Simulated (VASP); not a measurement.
# Na (I4/mmm) in VASP: further runs, part 2 of 2

VASP 6.6.1. The steps go on from the part before.

## 3. Single point, LDA

This run uses another cell than the first one, of 33.33 Å³/atom.

Input file INCAR:

```
SYSTEM = Na
ALGO     = Normal         ! electronic algorithm
EDIFF    = 1E-6           ! SCF threshold, eV
ENCUT    = 500            ! plane-wave cutoff, eV
GGA      = CA             ! functional
GGA_COMPAT= .False.      
ISIF     = 2              ! what is computed and relaxed
ISMEAR   = 0              ! smearing method
LASPH    = .True.         ! aspherical terms in the spheres
LCHARG   = .True.         ! write CHGCAR
LELF     = .True.         ! ELF
LREAL    = .False.        ! projectors in reciprocal space
LVHAR    = .True.       
LWAVE    = .False.        ! write WAVECAR
NBANDS   = 10             ! bands
NELM     = 120            ! most SCF steps
PREC     = Accurate       ! precision mode
SIGMA    = 0.1            ! smearing width, eV
```

Input file KPOINTS:

```
k-points
0
Gamma
  7 7 8
  0 0 0
```

Input file POSCAR:

```
Na
1.0
   -1.8070981081      1.8070981081      2.5518221309
    1.8070981081     -1.8070981081      2.5518221309
    1.8070981081      1.8070981081     -2.5518221309
Na
1
Direct
    0.0000000000      0.0000000000      0.0000000000
```

Potentials or basis: VASP PAW LDA potentials, release 64 (Na_pv).

The run is started by

```
cat potpaw_LDA.64/Na_pv/POTCAR > POTCAR
mpirun -np 1 vasp_std > vasp.out
```

OUTCAR:

```text
SYSTEM = Na
   EDIFF = 1E-6
   ENCUT = 500
   GGA = CA
   ISIF = 2
   ISMEAR = 0
   LASPH = .True.
   LREAL = .False.
   NELM = 120
   PREC = Accurate

 ion  position               nearest neighbor table
   1  0.000  0.000  0.000-

  LATTYP: Found a body centered tetragonal cell.
 ALAT       =     3.6141962162
 C/A-ratio  =     1.4121104546

  Lattice vectors:

 A1 = (  -1.8070981081,   1.8070981081,   2.5518221309)
 A2 = (   1.8070981081,  -1.8070981081,   2.5518221309)
 A3 = (   1.8070981081,   1.8070981081,  -2.5518221309)

Analysis of symmetry for initial positions (statically):
=====================================================================
 Subroutine PRICEL returns:
 Original cell was already a primitive cell.

 Routine SETGRP: Setting up the symmetry group for a
 body centered tetragonal supercell.

 Subroutine GETGRP returns: Found 16 space group operations
 (whereof 16 operations were pure point group operations)
 out of a pool of 16 trial point group operations.

The static configuration has the point symmetry D_4h.

Analysis of symmetry for dynamics (positions and initial velocities):
[... 185 lines left out ...]

 k-point     1 :       0.0000    0.0000    0.0000
  band No.  band energies     occupation
      1     -24.3885      2.00000
      2     -24.3885      2.00000
      3     -24.3882      2.00000
      4      -3.0425      2.00000
      5      12.1539      0.00000
      6      12.1539      0.00000
      7      12.1601      0.00000
      8      13.5125      0.00000
      9      14.0046      0.00000
     10      14.0049      0.00000
[... 287 lines left out ...]
 k-point    24 :       0.1429    0.1429    0.1250
  band No.  band energies     occupation
      1     -24.4221      2.00000
      2     -24.4037      2.00000
      3     -24.3959      2.00000
      4      -0.8852      2.00000
      5       6.0883      0.00000
      6       7.0727      0.00000
      7       9.4718      0.00000
      8      12.1855      0.00000
      9      13.9138      0.00000
     10      14.7879      0.00000

 [... further k-points ...]

------------------------ aborting loop because EDIFF is reached ----------------------------------------

  FORCE on cell =-STRESS in cart. coord.  units (eV):
  Direction    XX          YY          ZZ          XY          YZ          ZX
  --------------------------------------------------------------------------------------
  -------------------------------------------------------------------------------------
  Total       -0.0246727     -0.0246727      0.0198335      0.0000000      0.0000000      0.0000000
  in kB       -1.1859144     -1.1859144      0.9533140      0.0000000      0.0000000      0.0000000
  external PRESSURE =      -0.4728382 kB  Pullay stress =       0.0000000 kB

 VOLUME and BASIS-vectors are now :
 -----------------------------------------------------------------------------
  energy-cutoff  :      500.00
  volume of cell :       33.33
      direct lattice vectors                 reciprocal lattice vectors
    -1.807098108  1.807098108  2.551822131     0.000000000  0.276686693  0.195938421
     1.807098108 -1.807098108  2.551822131     0.276686693  0.000000000  0.195938421
     1.807098108  1.807098108 -2.551822131     0.276686693  0.276686693  0.000000000

 POSITION                                       TOTAL-FORCE (eV/Angst)
 -----------------------------------------------------------------------------------
      0.00000      0.00000      0.00000         0.000000     -0.000000     -0.000000
 -----------------------------------------------------------------------------------
    total drift:                               -0.000000     -0.000000     -0.000000

  FREE ENERGIE OF THE ION-ELECTRON SYSTEM (eV)
  ---------------------------------------------------
  free  energy   TOTEN  =        -1.4575860453 eV

  energy  without entropy=       -1.4557275436  energy(sigma->0) =       -1.45665679
```

Wall time 18 s (1 thread of Intel Xeon (Emerald Rapids), shared host); peak memory 0.15 GiB.

What came out:

* Free energy: -1.4576 eV
* Pressure: 0.0 GPa
* Band gap on the k mesh: zero (an odd number of electrons rules out a gap without spin polarisation)

Stress tensor (GPa, compression positive):
```
-0.12  0.00  0.00
 0.00 -0.12  0.00
 0.00  0.00  0.10
```

Levels at points of the mesh, in eV from the Fermi level:
```tsv
k point	band 1	band 2	band 3	band 4	band 5	band 6	band 7	band 8
(0.00, 0.00, 0.00)	-24.89	-24.89	-24.89	-3.55	11.65	11.65	11.66	13.01
(0.00, 0.00, 0.50)	-24.94	-24.91	-24.91	1.85	2.42	6.56	7.59	7.59
```

## 4. Relaxation of cell and atoms, LDA

Input file INCAR:

```
ALGO = Normal
EDIFF = 1E-7
EDIFFG = -0.01
ENCUT = 500
GGA_COMPAT = F
IBRION = 2
ISIF = 3
ISMEAR = 0
LASPH = T
LCHARG = F
LREAL = F
LWAVE = F
NELM = 120
NELMIN = 4
NSW = 80
PREC = Accurate
SIGMA = 0.1
```

Input file KPOINTS:

```
k-points
0
Gamma
  7 7 8
```

Input file POSCAR:

```
Na
1.0
   -1.8882910800      1.8882910800      2.6372766800
    1.8882910800     -1.8882910800      2.6372766800
    1.8882910800      1.8882910800     -2.6372766800
Na
1
Direct
    0.0000000000      0.0000000000      0.0000000000
```

The run is started by

```
cat potpaw_LDA.64/Na_pv/POTCAR > POTCAR
mpirun -np 1 vasp_std > vasp.out
```

Wall time 1.9 min (1 thread of Intel Xeon 8481C, shared host); peak memory 0.15 GiB.

Results (log left out):

```yaml
Free_energy: -1.4586 eV
Relaxed_volume: 33.26 Å³/atom
Relaxed_cell: a = 3.632 Å, b = 3.632 Å, c = 3.632 Å, α = 121.18°, β = 121.18°, γ = 87.97°
Space_group_after_relaxing_to_0.1_Å: I4/mmm (No. 139)
Energy_gained_by_relaxing: 14.4 meV/atom
Ionic_steps: 10
Pressure_after_relaxing: 0.0 GPa
Band_gap_on_the_k_mesh: zero (an odd number of electrons rules out a gap without spin polarisation)
```

Step by step:
```csv
step,energy change (eV),largest force (eV/Å),pressure (GPa),volume (Å³)
1,0.0000,0.0000,-0.91,37.61
2,-0.0059,0.0000,-0.73,36.46
3,-0.0135,0.0000,0.01,33.13
4,-0.0136,0.0000,0.04,33.13
5,-0.0139,0.0000,0.05,33.12
6,-0.0143,0.0000,0.05,33.10
7,-0.0144,0.0000,0.04,33.09
8,-0.0144,0.0000,0.06,33.10
9,-0.0144,0.0000,-0.03,33.39
10,-0.0144,0.0000,0.01,33.26
```

Final structure:
```xyz
1
Lattice="-1.7837 1.7837 2.6136 1.7837 -1.7837 2.6136 1.7837 1.7837 -2.6136" Properties=species:S:1:pos:R:3 pbc="T T T"
Na    0.0000    0.0000    0.0000
```

Levels at points of the mesh, in eV from the Fermi level:
```
           k point  band 1  band 2  band 3  band 4  band 5  band 6
(0.00, 0.00, 0.00)  -24.91  -24.91  -24.91   -3.57   11.56   11.71
(0.00, 0.00, 0.50)  -24.96  -24.93  -24.93    1.97    2.53    6.45
```

## 5. Summary

| task | cell | gap on the mesh (eV) | pressure (GPa) |
| --- | --- | --- | --- |
| relaxation of cell and atoms | relaxed to 20 GPa from a = 3.753 Å, angles 119.6, 119.6, 90.7°, 1 atom | none | 20.0 |
| single point | a = 3.612 Å, angles 120.0, 120.0, 90.1°, 1 atom | none | 0.0 |
| relaxation of cell and atoms | relaxed from a = 3.753 Å, angles 119.6, 119.6, 90.7°, 1 atom | none | 0.0 |

Alike in all rows: level LDA; potentials or basis VASP PAW LDA potentials, release 64 (Na_pv); no spin polarisation; k mesh 7 × 7 × 8; cutoff (eV) 500; smearing gaussian 0.1 eV.

Caveats: the cell is relaxed towards a set pressure, so the run minimises the enthalpy, not the energy (at least some runs); the volume moved by over 15 % at a fixed basis, so the end points are rough (at least some runs).

Absolute energies hang on the potentials; compare differences alone.
